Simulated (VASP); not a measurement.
# ZnO (P6_3/mmc) in VASP: single point with PBE

Aim: the single point of ZnO with PBE.

Program: VASP 6.6.1. These are calculated values, not measurements. Logs are shortened: lines on timing, memory, paths and dates and some standing lists are left out, and cuts for length are marked.

## Step 1: The cell of the first run

The structure is hexagonal, space group P6_3/mmc (No. 194). Conventional cell: a = 2.953 Å, b = 2.953 Å, c = 5.084 Å, α = 90.00°, β = 90.00°, γ = 120.00°. Zn (site symmetry -3m) has 6 O at 2.13 Å and 2 Zn at 2.54 Å within 2.8 Å. O (site symmetry -6m2) has 6 Zn at 2.13 Å within 2.8 Å.

## Step 2: Single point, PBE (strain -0.8%)

INCAR

```
SYSTEM = ZnO
PREC = Accurate ; ENCUT = 1340
EDIFF = 1E-6 ; ISMEAR = -1
SIGMA = 0.02 ; LREAL = .False.
LASPH = .True. ; NELM = 120
ALGO = Normal ; ISIF = 2
LWAVE = .False. ; LCHARG = .True.
GGA = PE ; LELF = .True.
LVHAR = .True. ; NBANDS = 26
GGA_COMPAT = .False.
```

KPOINTS

```
Automatic mesh
0
Gamma
  12 12 6
  0 0 0
```

POSCAR

```
ZnO
1.0
    2.9527479643      0.0000000000      0.0000000000
   -1.4763739822      2.5571547481      0.0000000000
    0.0000000000      0.0000000000      5.0841165378
Zn O
2 2
Direct
    0.0000000000      0.0000000000      0.0000000000
    0.0000000000      0.0000000000      0.5000000000
    0.3333333333      0.6666666667      0.2500000000
    0.6666666667      0.3333333333      0.7500000000
```

Potentials or basis: VASP PAW PBE potentials, release 64 (Zn, O_h).

Run with:

```console
$ cat potpaw_PBE.64/Zn/POTCAR potpaw_PBE.64/O_h/POTCAR > POTCAR
$ mpirun -np 1 vasp_std > vasp.out
```

OUTCAR:

```text
SYSTEM = ZnO
   PREC = Accurate
   ENCUT = 1340
   EDIFF = 1E-6
   ISMEAR = -1
   LREAL = .False.
   LASPH = .True.
   NELM = 120
   ISIF = 2
   GGA = PE

 ion  position               nearest neighbor table
   1  0.000  0.000  0.000-   3 2.13   4 2.13   4 2.13   3 2.13   4 2.13   3 2.13   2 2.54   2 2.54

   2  0.000  0.000  0.500-   3 2.13   4 2.13   4 2.13   3 2.13   4 2.13   3 2.13   1 2.54   1 2.54

   3  0.333  0.667  0.250-   1 2.13   2 2.13   1 2.13   2 2.13   1 2.13   2 2.13
   4  0.667  0.333  0.750-   1 2.13   2 2.13   1 2.13   2 2.13   1 2.13   2 2.13

  LATTYP: Found a hexagonal cell.
 ALAT       =     2.9527479643
 C/A-ratio  =     1.7218254315

  Lattice vectors:

 A1 = (   2.9527479643,   0.0000000000,   0.0000000000)
 A2 = (  -1.4763739822,   2.5571547481,   0.0000000000)
 A3 = (   0.0000000000,   0.0000000000,   5.0841165378)

Analysis of symmetry for initial positions (statically):
=====================================================================
 Subroutine PRICEL returns:
 Original cell was already a primitive cell.

 Routine SETGRP: Setting up the symmetry group for a
 hexagonal supercell.

 Subroutine GETGRP returns: Found 24 space group operations
 (whereof 12 operations were pure point group operations)
 out of a pool of 24 trial point group operations.

The static configuration has the point symmetry D_3d.
 The point group associated with its full space group is D_6h.

Analysis of symmetry for dynamics (positions and initial velocities):
=====================================================================
 Subroutine PRICEL returns:
 Original cell was already a primitive cell.

 Routine SETGRP: Setting up the symmetry group for a
 hexagonal supercell.

 Subroutine GETGRP returns: Found 24 space group operations
 (whereof 12 operations were pure point group operations)
 out of a pool of 24 trial point group operations.

The dynamic configuration has the point symmetry D_3d.
 The point group associated with its full space group is D_6h.

 Subroutine INISYM returns: Found 24 space group operations
 (whereof 12 operations are pure point group operations),
 and found     1 'primitive' translations

----------------------------------------------------------------------------------------

                                     Primitive cell

  volume of cell :      38.3883

  direct lattice vectors                    reciprocal lattice vectors
     2.952747964  0.000000000  0.000000000     0.338667577  0.195529817  0.000000000
    -1.476373982  2.557154748  0.000000000     0.000000000  0.391059634  0.000000000
     0.000000000  0.000000000  5.084116538     0.000000000  0.000000000  0.196691007

  length of vectors
     2.952747964  2.952747964  5.084116538     0.391059634  0.391059634  0.196691007

  position of ions in fractional coordinates (direct lattice)
     0.000000000  0.000000000  0.000000000
     0.000000000  0.000000000  0.500000000
     0.333333333  0.666666667  0.250000000
     0.666666667  0.333333333  0.750000000

  ion indices of the primitive-cell ions
   primitive index   ion index
                 1           1
                 2           2
                 3           3
                 4           4

----------------------------------------------------------------------------------------

 KPOINTS: Automatic mesh

Automatic generation of k-mesh.
 Grid dimensions read from file:
 generate k-points for:   12   12    6

 Generating k-lattice:

  Cartesian coordinates                     Fractional coordinates (reciprocal lattice)
     0.028222298  0.016294151  0.000000000     0.083333333 -0.000000000  0.000000000
     0.000000000  0.032588303  0.000000000     0.000000000  0.083333333  0.000000000
     0.000000000  0.000000000  0.032781834     0.000000000  0.000000000  0.166666667

  Length of vectors
     0.032588303  0.032588303  0.032781834

  Shift w.r.t. Gamma in fractional coordinates (k-lattice)
     0.000000000  0.000000000  0.000000000

 Subroutine IBZKPT returns following result:
 ===========================================

 Found     76 irreducible k-points:

 Following reciprocal coordinates:
            Coordinates               Weight
  0.000000  0.000000  0.000000      1.000000
  0.083333 -0.000000  0.000000      6.000000
  0.166667  0.000000  0.000000      6.000000
  0.250000  0.000000  0.000000      6.000000
  0.333333 -0.000000  0.000000      6.000000
  0.416667  0.000000  0.000000      6.000000
[... 16 lines left out ...]
  0.250000  0.000000  0.166667     12.000000
  0.333333 -0.000000  0.166667     12.000000
 [... further k-points ...]
   k-points           NKPTS =     76   k-points in BZ     NKDIM =     76   number of bands    NBANDS=     26
   number of dos      NEDOS =    301   number of ions     NIONS =      4
   total plane-waves  NPLWV =  82944
   dimension x,y,z NGX =    36 NGY =   36 NGZ =   64
   dimension x,y,z NGXF=    72 NGYF=   72 NGZF=  128
   ions per type =               2   2
   NGX,Y,Z   is equivalent  to a cutoff of  20.27, 20.27, 20.93 a.u.
   NGXF,Y,Z  is equivalent  to a cutoff of  40.54, 40.54, 41.85 a.u.
 SYSTEM =  ZnO
   PREC   = accura    normal or accurate (medium, high low for compatibility)
   ISTART =      0    job   : 0-new  1-cont  2-samecut
   ICHARG =      2    charge: 1-file 2-atom 10-const
   ISPIN  =      1    spin polarized calculation?
   LNONCOLLINEAR =      F non collinear calculations
   LSORBIT =      F    spin-orbit coupling
   LASPH  =      T    aspherical Exc in radial PAW
   ENCUT  = 1340.0 eV  98.49 Ry    9.92 a.u.   8.81  8.81 15.17*2*pi/ulx,y,z
   NELM   =    120;   NELMIN=  2; NELMDL= -5     # of ELM steps
   EDIFF  = 0.1E-05   stopping-criterion for ELM
   LREAL  =      F    real-space projection
   EDIFFG = 0.1E-04   stopping-criterion for IOM
   NSW    =      0    number of steps for IOM
   IBRION =     -1    ionic relax: 0-MD 1-quasi-New 2-CG
   NFREE  =      0    steps in history (QN), initial steepest desc. (CG)
   ISIF   =      2    stress and relaxation
   ISYM   =      2    0-nonsym 1-usesym 2-fastsym
   POTIM  = 0.5000    time-step for ionic-motion
   TEBEG  =    0.0;   TEEND  =   0.0 temperature during run
   PSTRESS=    0.0 pullay stress
   NELECT =      36.0000    total number of electrons
   NUPDOWN=      -1.0000    fix difference up-down
   EMIN   =  10.00;   EMAX   =-10.00  energy-range for DOS
   EFERMI =   0.00;   METHOD = LEGACY
   ISMEAR =    -1;   SIGMA  =   0.02  broadening in eV -4-tet -1-fermi 0-gaus
   EFERMI_NEDOS =   21; number of points for ismear=-14 and -15
   IALGO  =     38    algorithm
   IMIX   =      4    mixing-type and parameters
     AMIX     =   0.40;   BMIX     =  1.00
     AMIX_MAG =   1.60;   BMIX_MAG =  1.00
  volume/ion in A,a.u.               =       9.60        64.76
  Fermi-wavevector in a.u.,A,eV,Ry     =   1.602419  3.028132 34.936306  2.567746
  Thomas-Fermi vector in A             =   2.699243
   LORBIT       =      0    0 simple, 1 ext, 2 COOP (PROOUT), +10 PAW based schemes
   GGA     = PE    functional components
   LHFCALC =     F    Hartree Fock is set to
   AEXX    =    0.0000 exact exchange contribution
   IVDW    =     0    specifies the selected vdW correction
   LEPSILON=     F    determine dielectric tensor
   LRPA    =     F    only Hartree local field effects (RPA)
 non-spin polarized calculation
  energy-cutoff  :     1340.00
  volume of cell :       38.39
 maximum number of plane-waves:      4300
 NGX is ok and might be reduce to    36

 number of electron      35.9999997 magnetization

 Free energy of the ion-electron system (eV)
  ---------------------------------------------------
  ext. energy  EPLUGINS =         0.00000000
  ---------------------------------------------------
  free energy    TOTEN  =       -16.84308343 eV

  energy without entropy =      -16.84308343  energy(sigma->0) =      -16.84308343

 E-fermi :   3.7582     XC(G=0): -12.3893

 val. band max:        3.3368858574   @ k =   0.0000   0.0000   0.0000
 cond. band min:       4.1890203420   @ k =   0.0000   0.0000   0.0000
 fundamental gap:      0.8521344846
 Fermi energy:         3.7582299832

 k-point     1 :       0.0000    0.0000    0.0000
  band No.  band energies     occupation
      1     -15.4542      2.00000
      2     -14.1575      2.00000
      3      -4.3371      2.00000
      4      -2.6059      2.00000
      5      -2.6059      2.00000
      6      -2.3965      2.00000
[... 18 lines left out ...]
     25      21.5305      0.00000
     26      21.8673      0.00000

 k-point     2 :       0.0833   -0.0000    0.0000
  band No.  band energies     occupation
      1     -15.3795      2.00000
      2     -14.1320      2.00000
      3      -4.2139      2.00000
      4      -2.5941      2.00000
      5      -2.5881      2.00000
      6      -2.3987      2.00000
[... 18 lines left out ...]
     25      20.2193      0.00000
     26      20.5773      0.00000

 k-point     3 :       0.1667    0.0000    0.0000
  band No.  band energies     occupation
      1     -15.1665      2.00000
      2     -14.0625      2.00000
      3      -3.8622      2.00000
      4      -2.5564      2.00000
      5      -2.5558      2.00000
      6      -2.4462      2.00000
[... 18 lines left out ...]
     25      18.3464      0.00000
     26      19.4454      0.00000

 k-point     4 :       0.2500    0.0000    0.0000
  band No.  band energies     occupation
      1     -14.8500      2.00000
      2     -13.9702      2.00000
      3      -3.3597      2.00000
      4      -2.7810      2.00000
      5      -2.5591      2.00000
      6      -2.4851      2.00000
[... 18 lines left out ...]
     25      18.1500      0.00000
     26      18.5323      0.00000
[... 496 lines left out ...]
      1     -15.1020      2.00000
      2     -14.1483      2.00000
      3      -3.7297      2.00000
      4      -2.4975      2.00000
      5      -2.4783      2.00000
      6      -2.3905      2.00000
[... 18 lines left out ...]
     25      18.2313      0.00000
     26      19.2894      0.00000

 k-point    23 :       0.2500    0.0000    0.1667
  band No.  band energies     occupation
      1     -14.7964      2.00000
      2     -14.0354      2.00000
      3      -3.3597      2.00000
      4      -2.7859      2.00000
      5      -2.5007      2.00000
      6      -2.4047      2.00000
[... 18 lines left out ...]
     25      18.1678      0.00000
     26      18.5318      0.00000

 k-point    24 :       0.3333   -0.0000    0.1667
  band No.  band energies     occupation
      1     -14.4513      2.00000
      2     -13.9312      2.00000
      3      -3.4220      2.00000
      4      -3.0748      2.00000
      5      -2.5524      2.00000
      6      -2.4081      2.00000
[... 18 lines left out ...]
     25      17.3033      0.00000
     26      18.8177      0.00000

 [... further k-points ...]

------------------------ aborting loop because EDIFF is reached ----------------------------------------

  FORCE on cell =-STRESS in cart. coord.  units (eV):
  Direction    XX          YY          ZZ          XY          YZ          ZX
  --------------------------------------------------------------------------------------
  -------------------------------------------------------------------------------------
  Total        3.2797249      3.2797249      3.5872460     -0.0000000      0.0000000     -0.0000000
  in kB      136.8828739    136.8828739    149.7175989     -0.0000000      0.0000000     -0.0000000
  external PRESSURE =     141.1611156 kB  Pullay stress =       0.0000000 kB

 VOLUME and BASIS-vectors are now :
 -----------------------------------------------------------------------------
  energy-cutoff  :     1340.00
  volume of cell :       38.39
      direct lattice vectors                 reciprocal lattice vectors
     2.952747964  0.000000000  0.000000000     0.338667577  0.195529817  0.000000000
    -1.476373982  2.557154748  0.000000000     0.000000000  0.391059634  0.000000000
     0.000000000  0.000000000  5.084116538     0.000000000  0.000000000  0.196691007

 POSITION                                       TOTAL-FORCE (eV/Angst)
 -----------------------------------------------------------------------------------
      0.00000      0.00000      0.00000         0.000000      0.000000      0.000000
      0.00000      0.00000      2.54206         0.000000      0.000000      0.000000
     -0.00000      1.70477      1.27103        -0.000000      0.000000     -0.000000
      1.47637      0.85238      3.81309         0.000000     -0.000000     -0.000000
 -----------------------------------------------------------------------------------
    total drift:                               -0.000000      0.000000     -0.000000

  FREE ENERGIE OF THE ION-ELECTRON SYSTEM (eV)
  ---------------------------------------------------
  free  energy   TOTEN  =       -16.8430834331 eV

  energy  without entropy=      -16.8430834331  energy(sigma->0) =      -16.84308343
```

Run time: 4.4 min. Hardware: 1 thread of Intel Xeon Platinum 8259CL at 2.50GHz (Skylake/Cascade Lake), shared host; peak memory 0.43 GiB.

Results:

- Free energy: -16.8431 eV
- Pressure: 14.1 GPa
- Band gap on the k mesh: 0.85 eV

Caveat: the cell differs from its parent crystal (strain -0.8%); the cell stands under pressure.
